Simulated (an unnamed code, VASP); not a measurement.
**W in VASP and in the unnamed code**

File INCAR:

```
ALGO = Fast ; DIPOL = 0.5 0.5 0.500
EDIFF = 1E-6 ; ENCUT = 520
GGA = PE ; IDIPOL = 3
ISIF = 2 ; ISMEAR = 0
LASPH = T ; LCHARG = F
LDIPOL = T ; LREAL = F
LWAVE = F ; NBANDS = 43
NELM = 100 ; PREC = Accurate
SIGMA = 0.1
```

KPOINTS

```
k-points
0
Gamma
  13 13 1
```

The input POSCAR:

```
W
1.0
    2.7570465660      0.0000000000      0.0000000000
   -0.9190155220      2.5993684305      0.0000000000
    0.0000000000      0.0000000000     24.0044763784
W
5
Direct
    0.5000000000      0.5000000000      0.3124417247
    0.0000000000      0.0000000000      0.4062208623
    0.5000000000      0.5000000000      0.5000000000
    0.0000000000      0.0000000000      0.5937791377
    0.5000000000      0.5000000000      0.6875582753
```

Input for the unnamed code:

```yaml
crystal:
  lattice:
    - [2.757046566, 0.0, 0.0]
    - [-0.919015522, 2.5993684305, 0.0]
    - [0.0, 0.0, 24.0044763784]
  atoms:
    - { symbol: W, position: [0.5, 0.5, 0.3124417247] }
    - { symbol: W, position: [0.0, 0.0, 0.4062208623] }
    - { symbol: W, position: [0.5, 0.5, 0.5] }
    - { symbol: W, position: [0.0, 0.0, 0.5937791377] }
    - { symbol: W, position: [0.5, 0.5, 0.6875582753] }
basis:
  ecutwfc: 420
kpoints:
  mp_grid: { grid: [13, 13, 1] }
hamiltonian:
  xc: pbe
scf:
  occupations: { method: gaussian, width: 0.1 }
output:
  forces: true
  stress: true
  eigenvalues: true
efield:
  axis: 3
  dipole_correction: true
  ramp_width: 0.04
```

Alike in both runs: task single point; functional PBE; k mesh 13 × 13 × 1; occupations gaussian, width 0.1 eV; no spin polarisation.

```csv
,VASP,unnamed code
version,VASP 6.6.1,unnamed code
potentials or method,"VASP PAW PBE potentials, release 64 (W_sv)","scalar-relativistic, plane waves, PAW"
plane-wave cutoff (eV),520,420
valence electrons in the cell,70,70
```

VASP gave:

| Item | Value |
| --- | --- |
| gap on the k mesh at the Fermi level (eV) | none |
| rms of the force components (eV/Å) | 0.327 |

**Question.** Which values does the unnamed code return?

**Answer.** gap on the k mesh at the Fermi level (eV): none; rms of the force components (eV/Å): 0.331.

Atom by atom the forces differ by 0.009 eV/Å (rms over components). A gap of «none» marks a metal or a gap that the smearing closes.

Spin-orbit coupling is off throughout.

Cost of the runs:

- unnamed code: 8.9 s of wall time on 4 threads of an Arm Neoverse V1, started by `dft run input.yaml --threads 4 --pin off --max-ram 8192MiB --backend cpu --events-out ev --progress --plain --runs-dir out`.

Each run was timed once on a shared host, so it is rough. A time includes anything else that the run computed. The unnamed code was a development build.
